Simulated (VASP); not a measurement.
Si14SnC16 (a cell with a defect): single point with PBE

System: Si14SnC16 (a cell with a defect).

```
CELL_PARAMETERS angstrom
6.18792 0.00000 0.00000
-3.09396 5.35890 0.00000
0.00000 0.00000 10.12878
ATOMIC_POSITIONS crystal
Si 0.34509 0.16953 0.94191
Si 0.99423 0.98833 0.21413
Si 0.32960 0.65907 0.94339
Si 0.15846 0.81280 0.42830
Si 0.98355 0.52312 0.69826
Si 0.99937 0.49451 0.18074
Si 0.82457 0.16953 0.94191
Si 0.66489 0.32964 0.44250
Si 0.47968 0.95924 0.67985
Si 0.49240 0.98467 0.18815
Si 0.84386 0.68759 0.93048
Si 0.65448 0.81281 0.42830
Si 0.53967 0.52311 0.69826
Si 0.49527 0.49451 0.18074
Sn 0.16591 0.33168 0.44441
C 0.47356 0.20876 0.76846
C 0.16870 0.33726 0.22866
C 0.97970 0.95927 0.41773
C 0.00679 0.01346 0.99365
C 0.31640 0.63268 0.75266
C 0.16939 0.81247 0.24296
C 0.98259 0.50898 0.51499
C 0.99461 0.50303 0.99746
C 0.73531 0.20876 0.76846
C 0.66295 0.32577 0.25148
C 0.49028 0.98043 0.49407
C 0.49593 0.99175 0.00759
C 0.85898 0.71784 0.75053
C 0.64322 0.81247 0.24296
C 0.52652 0.50899 0.51499
C 0.50854 0.50303 0.99746
```

| Item | Value |
| --- | --- |
| Program | VASP 6.6.1 |
| Task | single point |
| Functional | PBE |
| Potentials or basis | VASP PAW PBE potentials, release 64 (Si, Sn_d, C) |
| Cutoff | 520 eV |
| k mesh | 1 × 1 × 1 |
| Occupations | fermi-dirac, width 0.01 eV |
| Spin | no spin polarisation |

The largest force is 0.030 eV/Å.

Forces in eV/Å, atoms in the order of the input:
```
Si   0.007  0.004  0.004
Si  -0.001  0.006  0.002
Si   0.000  0.007  0.017
Si  -0.013 -0.001  0.001
Si   0.004  0.000 -0.007
Si   0.013  0.011  0.009
Si  -0.008  0.005  0.006
Si   0.000  0.003  0.013
Si   0.000 -0.002  0.000
Si   0.000 -0.015  0.001
Si   0.000 -0.005  0.014
Si   0.014  0.000  0.001
Si  -0.003  0.001 -0.007
Si  -0.014  0.011  0.009
Sn   0.001 -0.022  0.012
C   -0.024 -0.002  0.002
C    0.000  0.003 -0.030
C   -0.001  0.014  0.010
C   -0.001 -0.001 -0.005
C    0.001 -0.010 -0.015
C    0.001 -0.001 -0.011
C    0.018 -0.002  0.000
C   -0.006 -0.003  0.001
C    0.024 -0.002  0.001
C    0.000  0.009 -0.020
C    0.000 -0.011  0.005
C    0.001  0.006 -0.004
C    0.000  0.002  0.002
C   -0.002  0.000 -0.011
C   -0.018 -0.002 -0.001
C    0.005 -0.004  0.000
```

Levels at points of the mesh, in eV from the Fermi level:
| k point | band 66 | band 67 | band 68 | band 69 | band 70 | band 71 |
| --- | --- | --- | --- | --- | --- | --- |
| (0.00, 0.00, 0.00) | -1.15 | -0.94 | -0.24 | 0.98 | 1.11 | 1.28 |

Wall time 82 s on 1 thread of Intel Xeon 8481C (shared host), peak memory 0.42 GiB.

Caveat: the k points lie up to 1.17 Å⁻¹ apart, too coarse for converged energies, forces and pressures; the cell carries a net charge on a neutralising background, which shifts energy and pressure; the cell is charged against a uniform background, so pressure and absolute levels hang on convention; spin-orbit coupling is left out, which moves the levels of the heavy elements.
